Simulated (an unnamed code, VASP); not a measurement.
# One calculation of TiAl3, two programs

File INCAR:

```
SYSTEM = TiAl3
  PREC = Accurate
  ENCUT = 520
  EDIFF = 1E-6
  ISMEAR = 0
  SIGMA = 0.15
  LREAL = .FALSE.
  LASPH = .TRUE.
  NELM = 100
  ALGO = Fast
  ISIF = 2
  LWAVE = .FALSE.
  LCHARG = .FALSE.
  GGA = PS
  NBANDS = 31
```

KPOINTS

```
Automatic mesh
0
G
  10 8 8
  0 0 0
```

The input POSCAR:

```
TiAl3
1.0
   -3.9479576782      0.0000000000      0.0000000000
    0.0000000000      3.9479576782      3.9479576782
    0.0000000000      3.9479576782     -3.9479576782
Ti Al
2 6
Direct
    0.0000000000     -0.0067883200     -0.0067883200
    0.0000000000      0.5067883200      0.5067883200
    0.5000000000      0.7407293839      0.7592706161
    0.5000000000      0.2592706161      0.2407293839
    0.5000000000      0.7407293839      0.2407293839
    0.5000000000      0.2592706161      0.7592706161
    1.0000000000      0.4954009883      0.0045990117
    1.0000000000      0.0045990117      0.4954009883
```

Input for the unnamed code:

```yaml
crystal:
  lattice:
    - [-3.9479576782, 0.0, 0.0]
    - [0.0, 3.9479576782, 3.9479576782]
    - [0.0, 3.9479576782, -3.9479576782]
  atoms:
    - { symbol: Ti, position: [0.0, -0.00678832, -0.00678832] }
    - { symbol: Ti, position: [0.0, 0.50678832, 0.50678832] }
    - { symbol: Al, position: [0.5, 0.7407293839, 0.7592706161] }
    - { symbol: Al, position: [0.5, 0.2592706161, 0.2407293839] }
    - { symbol: Al, position: [0.5, 0.7407293839, 0.2407293839] }
    - { symbol: Al, position: [0.5, 0.2592706161, 0.7592706161] }
    - { symbol: Al, position: [1.0, 0.4954009883, 0.0045990117] }
    - { symbol: Al, position: [1.0, 0.0045990117, 0.4954009883] }
basis:
  ecutwfc: 520.0
kpoints:
  mp_grid: { grid: [10, 8, 8] }
hamiltonian:
  xc: pbesol
  pseudopotentials: { kind: paw, paw: { folder: soft_1 } }
scf:
  occupations: { method: gaussian, width: 0.15 }
output:
  forces: true
  stress: true
  eigenvalues: true
```

Change from the starting cell: mode 4 frozen in at -0.054 Å and mode 18 at -0.073 Å (largest displacements).

Alike in both runs: task single point; functional PBEsol; k mesh 10 × 8 × 8; occupations gaussian, width 0.15 eV; no spin polarisation.

|  | VASP | unnamed code |
| --- | --- | --- |
| version | VASP 6.6.1 | unnamed code |
| potentials or method | VASP PAW PBE potentials, release 64 (Ti_sv, Al) | scalar-relativistic, plane waves, PAW |
| plane-wave cutoff (eV) | 520 | 520 |
| valence electrons in the cell | 42 | 42 |

```csv
,VASP,unnamed code,unnamed code less VASP
gap on the k mesh at the Fermi level (eV),none,none,-
pressure (GPa),0.6,0.5,-0.13
"traceless stress, the component that is largest in VASP (GPa)",-0.30,-0.30,0.000
rms of the force components (eV/Å),0.284,0.282,-0.0017
```

VASP's potentials were made for PBE, not for PBEsol, and the unnamed code warns of the same on its side. Atom by atom the forces differ by 0.002 eV/Å (rms over components). A gap of «none» marks a metal or a gap that the smearing closes. The functional is the same, so the differences come from potentials, cutoffs and numerics.

How long it took:

- unnamed code: 16 s of wall time on 4 threads of an Arm Neoverse V1, started by `dft run input.yaml --threads 4 --pin off --max-ram 8192MiB --backend cpu --events-out ev --progress --plain --runs-dir out`.

Each run was timed once on a host shared with other jobs, which can slow it. A run may also have computed things that aren't shown. The unnamed code was a development build. These times show the scale of the cost.
